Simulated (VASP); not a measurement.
# NbIn2S2 in VASP: single point with PBE

Aim: the single point of NbIn2S2 with PBE.

Everything below comes from runs of VASP 6.6.1. Logs are shortened: lines on timing, memory, paths and dates and some standing lists are left out, and cuts for length are marked.

## 1. The cell of the first run

The cell holds a slab with vacuum, 5 atoms: a = 3.339 Å, b = 3.339 Å, c = 23.746 Å, α = 90.00°, β = 90.00°, γ = 120.00°.

## 2. Single point, PBE

INCAR reads:

```
SYSTEM = NbIn2S2
PREC = Accurate
ENCUT = 400
EDIFF = 1E-6
ISMEAR = -1
SIGMA = 0.05
LREAL = .FALSE.
LASPH = .TRUE.
NELM = 120
ALGO = Normal
ISIF = 2
LWAVE = .FALSE.
LCHARG = .FALSE.
LDIPOL = .TRUE.
IDIPOL = 3
DIPOL = 0.5 0.5 0.500
GGA = PE
NBANDS = 34
GGA_COMPAT = .FALSE.
NELMDL = -8
```

KPOINTS reads:

```
Automatic mesh
0
G
  9 9 1
  0 0 0
```

POSCAR reads:

```
NbIn2S2
1.0
    3.3388606147      0.0000000000      0.0000000000
   -1.6694303074      2.8915381120      0.0000000000
    0.0000000000      0.0000000000     23.7456075300
In S Nb
2 2 1
Direct
    0.3333333300      0.6666666600      0.3158478885
    0.3333333300      0.6666666600      0.6841521115
    0.3333333300      0.6666666600      0.4340932557
    0.3333333300      0.6666666600      0.5659067443
    0.6666666700      0.3333333400      0.5000000000
```

Potentials or basis: VASP PAW PBE potentials, release 64 (In_d, S, Nb_sv).

Command:

```sh
cat potpaw_PBE.64/In_d/POTCAR potpaw_PBE.64/S/POTCAR potpaw_PBE.64/Nb_sv/POTCAR > POTCAR
mpirun -np 1 vasp_std > vasp.out
```

OUTCAR:

```text
SYSTEM = NbIn2S2
   PREC = Accurate
   ENCUT = 400
   EDIFF = 1E-6
   ISMEAR = -1
   LREAL = .FALSE.
   LASPH = .TRUE.
   NELM = 120
   ISIF = 2
   GGA = PE
   NELMDL = -8

 ion  position               nearest neighbor table
   1  0.333  0.667  0.316-   3 2.81
   2  0.333  0.667  0.684-   4 2.81
   3  0.333  0.667  0.434-   5 2.48   5 2.48   5 2.48   1 2.81
   4  0.333  0.667  0.566-   5 2.48   5 2.48   5 2.48   2 2.81
   5  0.667  0.333  0.500-   3 2.48   4 2.48   3 2.48   4 2.48   3 2.48   4 2.48

  LATTYP: Found a hexagonal cell.
 ALAT       =     3.3388606147
 C/A-ratio  =     7.1118894348

  Lattice vectors:

 A1 = (   3.3388606147,   0.0000000000,   0.0000000000)
 A2 = (  -1.6694303074,   2.8915381120,   0.0000000000)
 A3 = (   0.0000000000,   0.0000000000,  23.7456075300)

Analysis of symmetry for initial positions (statically):
=====================================================================
 Subroutine PRICEL returns:
 Original cell was already a primitive cell.

 Routine SETGRP: Setting up the symmetry group for a
 hexagonal supercell.

 Subroutine GETGRP returns: Found 12 space group operations
 (whereof 12 operations were pure point group operations)
 out of a pool of 24 trial point group operations.

The static configuration has the point symmetry D_3h.

Analysis of symmetry for dynamics (positions and initial velocities):
=====================================================================
 Subroutine PRICEL returns:
 Original cell was already a primitive cell.

 Routine SETGRP: Setting up the symmetry group for a
 hexagonal supercell.

 Subroutine GETGRP returns: Found 12 space group operations
 (whereof 12 operations were pure point group operations)
 out of a pool of 24 trial point group operations.

The dynamic configuration has the point symmetry D_3h.

 Subroutine INISYM returns: Found 12 space group operations
 (whereof 12 operations are pure point group operations),
 and found     1 'primitive' translations

[... 87 lines left out ...]
   EDIFF  = 0.1E-05   stopping-criterion for ELM
   LREAL  =      F    real-space projection
   EDIFFG = 0.1E-04   stopping-criterion for IOM
   NSW    =      0    number of steps for IOM
   IBRION =     -1    ionic relax: 0-MD 1-quasi-New 2-CG
   NFREE  =      0    steps in history (QN), initial steepest desc. (CG)
   ISIF   =      2    stress and relaxation
   ISYM   =      2    0-nonsym 1-usesym 2-fastsym
   POTIM  = 0.5000    time-step for ionic-motion
   TEBEG  =    0.0;   TEEND  =   0.0 temperature during run
   PSTRESS=    0.0 pullay stress
   NELECT =      51.0000    total number of electrons
   NUPDOWN=      -1.0000    fix difference up-down
   EMIN   =  10.00;   EMAX   =-10.00  energy-range for DOS
   EFERMI =   0.00;   METHOD = LEGACY
   ISMEAR =    -1;   SIGMA  =   0.05  broadening in eV -4-tet -1-fermi 0-gaus
   EFERMI_NEDOS =   21; number of points for ismear=-14 and -15
   IALGO  =     38    algorithm
   IMIX   =      4    mixing-type and parameters
     AMIX     =   0.40;   BMIX     =  1.00
     AMIX_MAG =   1.60;   BMIX_MAG =  1.00
  volume/ion in A,a.u.               =      45.85       309.41
  Fermi-wavevector in a.u.,A,eV,Ry     =   0.991961  1.874535 13.387959  0.983987
  Thomas-Fermi vector in A             =   2.123740
   LORBIT       =      0    0 simple, 1 ext, 2 COOP (PROOUT), +10 PAW based schemes
   GGA     = PE    functional components
   LHFCALC =     F    Hartree Fock is set to
   AEXX    =    0.0000 exact exchange contribution
   IVDW    =     0    specifies the selected vdW correction
   LEPSILON=     F    determine dielectric tensor
   LRPA    =     F    only Hartree local field effects (RPA)
 non-spin polarized calculation
  energy-cutoff  :      400.00
  volume of cell :      229.25
 maximum number of plane-waves:      4253
 NGX is ok and might be reduce to    24
   NGX = 11   NGY = 11   NGZ = 77

 dipolmoment           0.000000      0.000000      0.000000 electrons x Angstroem

 number of electron      50.9999987 magnetization

 dipolmoment           0.000000      0.000000     -0.000000 electrons x Angstroem

 Free energy of the ion-electron system (eV)
  ---------------------------------------------------
  ext. energy  EPLUGINS =         0.00000000
  ---------------------------------------------------
  free energy    TOTEN  =       -27.00710109 eV

  energy without entropy =      -26.99179379  energy(sigma->0) =      -26.99944744

 E-fermi :   1.7166     XC(G=0):  -5.6187

 val. band max:        1.6954643485   @ k =   0.3333   0.3333   0.0000
 cond. band min:       1.7566652231   @ k =   0.3333   0.2222   0.0000
 fundamental gap:      0.0612008746
 Fermi energy:         1.7166391628

 k-point     1 :       0.0000    0.0000    0.0000
  band No.  band energies     occupation
      1     -53.4152      2.00000
      2     -29.5327      2.00000
      3     -29.3546      2.00000
      4     -29.3546      2.00000
      5     -13.0719      2.00000
      6     -13.0087      2.00000
[... 433 lines left out ...]
     33       5.7332      0.00000
     34       7.1293      0.00000

------------------------ aborting loop because EDIFF is reached ----------------------------------------

 vacuum level on the upper side and lower side of the slab       (xc-potential included)        -0.223        -0.223

  FORCE on cell =-STRESS in cart. coord.  units (eV):
  Direction    XX          YY          ZZ          XY          YZ          ZX
  --------------------------------------------------------------------------------------
  -------------------------------------------------------------------------------------
  Total       -0.1464686     -0.1464686     -1.3521843      0.0000000      0.0000000     -0.0000000
  in kB       -1.0236335     -1.0236335     -9.4500905      0.0000000      0.0000000     -0.0000000
  external PRESSURE =      -3.8324525 kB  Pullay stress =       0.0000000 kB

 VOLUME and BASIS-vectors are now :
 -----------------------------------------------------------------------------
  energy-cutoff  :      400.00
  volume of cell :      229.25
      direct lattice vectors                 reciprocal lattice vectors
     3.338860615  0.000000000  0.000000000     0.299503368  0.172918350  0.000000000
    -1.669430307  2.891538112  0.000000000     0.000000000  0.345836700  0.000000000
     0.000000000  0.000000000 23.745607530     0.000000000  0.000000000  0.042113052

 POSITION                                       TOTAL-FORCE (eV/Angst)
 -----------------------------------------------------------------------------------
     -0.00000      1.92769      7.50000        -0.000000     -0.000000      0.169155
     -0.00000      1.92769     16.24561         0.000000     -0.000000     -0.169155
     -0.00000      1.92769     10.30781         0.000000     -0.000000     -0.081610
     -0.00000      1.92769     13.43780        -0.000000     -0.000000      0.081610
      1.66943      0.96385     11.87280         0.000000      0.000000      0.000000
 -----------------------------------------------------------------------------------
    total drift:                               -0.000000     -0.000000      0.000000

  FREE ENERGIE OF THE ION-ELECTRON SYSTEM (eV)
  ---------------------------------------------------
  free  energy   TOTEN  =       -27.0071010859 eV

  energy  without entropy=      -26.9917937883  energy(sigma->0) =      -26.99944744

 vacuum level on the upper side and lower side of the slab         5.088         5.088
```

OSZICAR:

```text
N       E                     dE             d eps       ncg     rms          rms(c)
DAV:   1     0.467791425529E+03    0.46779E+03   -0.20903E+04   888   0.119E+03
DAV:   2     0.317835003271E+02   -0.43601E+03   -0.41999E+03   928   0.365E+02
DAV:   3    -0.254143252648E+02   -0.57198E+02   -0.56316E+02  1282   0.151E+02
DAV:   4    -0.285725789943E+02   -0.31583E+01   -0.31425E+01  1280   0.349E+01
[... 18 lines left out ...]
DAV:  23    -0.270070396634E+02   -0.19842E-04   -0.21684E-06   634   0.498E-03    0.222E-03
DAV:  24    -0.270070858087E+02   -0.46145E-04   -0.21063E-06   698   0.393E-03    0.199E-03
DAV:  25    -0.270070971485E+02   -0.11340E-04   -0.47289E-07   640   0.216E-03    0.133E-03
DAV:  26    -0.270071001878E+02   -0.30393E-05   -0.14107E-07   618   0.134E-03    0.638E-04
DAV:  27    -0.270071010859E+02   -0.89809E-06   -0.39313E-08   588   0.877E-04
   1 F= -.27007101E+02 E0= -.26999447E+02  d E =-.153073E-01
```

stdout:

```text
POSCAR found type information on POSCAR InS Nb
 POSCAR found :  3 types and       5 ions
 scaLAPACK will be used
 LDA part: xc-table for (Slater+PW92), standard interpolation
 POSCAR, INCAR and KPOINTS ok, starting setup
 FFT: planning ... GRIDC
 FFT: planning ... GRID_SOFT
 FFT: planning ... GRID
 WAVECAR not read
 entering main loop
```

It took 2.7 min on 1 thread of Intel Xeon (Emerald Rapids), shared host; peak memory 0.31 GiB.

What came out:

| Quantity | Value |
| --- | --- |
| Free energy | -27.0071 eV |
| Largest force | 0.169 eV/Å |
| Band gap on the k mesh | zero (an odd number of electrons rules out a gap without spin polarisation) |

Forces in eV/Å, atoms in the order of the input:
```
In   0.000  0.000  0.169
In   0.000  0.000 -0.169
S    0.000  0.000 -0.082
S    0.000  0.000  0.082
Nb   0.000  0.000  0.000
```

Levels at points of the mesh, in eV from the Fermi level:
| k point | band 22 | band 23 | band 24 | band 25 | band 26 | band 27 | band 28 | band 29 |
| --- | --- | --- | --- | --- | --- | --- | --- | --- |
| (0.00, 0.00, 0.00) | -2.81 | -1.87 | -1.87 | -0.79 | 1.12 | 1.49 | 2.41 | 2.41 |

Caveat: spin-orbit coupling is left out, which moves the levels of the heavy elements.

The gap in the log of VASP goes by the Fermi energy; the results here count the filled bands.